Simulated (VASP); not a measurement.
Crystal: PbO.

```xyz
4
Lattice="3.5665 0.0000 0.0000 -1.7832 3.0886 0.0000 0.0000 0.0000 6.4701" Properties=species:S:1:pos:R:3 pbc="T T T"
Pb    0.0000    0.0000    0.0000
Pb    0.0000    0.0000    3.2351
O     0.0000    2.0591    1.6175
O     1.7832    1.0295    4.8526
```

Base run:

```yaml
Program: VASP 6.6.1
Functional: PBEsol
Potentials_or_basis: VASP PAW PBE potentials, release 64 (Pb_d, O)
Cutoff: 600 eV
k_mesh: 6 × 6 × 4
Occupations: fermi-dirac, width 0.02 eV
Spin: no spin polarisation
```

Its results: band gap on the k mesh zero (bands 20 and 21 overlap by 0.23 eV); pressure -2.0 GPa.

Problem. The run is repeated on the same cell with these changes: functional from PBEsol to r2SCAN; cutoff from 600 eV to 660 eV. What comes out?

Solution. Band gap on the k mesh 0.07 eV (least direct gap 0.37 eV); pressure 0.1 GPa.

Caveats: the PAW data sets were made with another functional, which shifts forces and pressure a little; spin-orbit coupling is left out, which moves the levels of the heavy elements; semilocal functionals underestimate gaps, and a narrow one can read as zero (at least some runs).

A k mesh can miss the band edges.

Wall time of the runs with 4 atoms in the input: PBEsol single point, 31 s on one MPI rank of Intel Xeon (Emerald Rapids); r2SCAN single point, 4.7 min on one MPI rank of Intel Xeon 8481C. Launch command: `mpirun -np 1 vasp_std > vasp.out`. This isn't a like-for-like benchmark. The hosts were shared with other jobs, which can slow a run.
